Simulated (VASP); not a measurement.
Here is a VASP 6.6.1 calculation.

File INCAR:

```
SYSTEM = ReAgSeCl2
PREC = Accurate
ENCUT = 600
EDIFF = 1E-6
ISMEAR = 0
SIGMA = 0.1186
LREAL = .False.
LASPH = .True.
NELM = 120
ALGO = Normal
ISIF = 2
LWAVE = .False.
LCHARG = .True.
GGA = RE
LELF = .True.
LVHAR = .True.
NBANDS = 49
GGA_COMPAT = .False.
```

Contents of KPOINTS:

```
Automatic mesh
0
Gamma
  5 5 2
  0 0 0
```

POSCAR

```
ReAgSeCl2
1.0
    3.7803830000      0.0000000000      0.0000000000
    1.8901920000     -6.5268970000      0.0000000000
    0.0000000000      0.0000000000     -8.4004290000
Cl Re Ag Se
4 2 2 2
Direct
    0.3437800000      0.3124400000      0.4378500000
    0.6562200000      0.6875600000      0.9378500000
    0.6562200000      0.6875600000      0.5621500000
    0.3437800000      0.3124400000      0.0621500000
    0.2915200000      0.4169600000      0.7500000000
    0.7084800000      0.5830400000      0.2500000000
    0.0000000000      0.0000000000      0.5000000000
    0.0000000000      0.0000000000      0.0000000000
    0.9190300000      0.1619400000      0.7500000000
    0.0809700000      0.8380600000      0.2500000000
```

Potentials or basis: VASP PAW PBE potentials, release 64 (Cl, Re, Ag, Se).

Command:

```console
$ cat potpaw_PBE.64/Cl/POTCAR potpaw_PBE.64/Re/POTCAR potpaw_PBE.64/Ag/POTCAR potpaw_PBE.64/Se/POTCAR > POTCAR
$ mpirun -np 1 vasp_std > vasp.out
```

Question: Predict the pressure.

Answer: 2.3 GPa.

Question: Predict the largest force.

Answer: 3.083 eV/Å.

Stress tensor (GPa, compression positive):
```
-1.19  0.00  0.00
 0.00  2.66  0.00
 0.00  0.00  5.55
```

Caveat: the k points lie up to 0.37 Å⁻¹ apart; the PAW data sets were made with another functional, which shifts forces and pressure a little.

Run time: the revPBE single point behind this (10 atoms in its input) took 3.3 min of wall time on one MPI rank of Intel Xeon 6975P-C (Granite Rapids). The host was shared, so the time is rough.
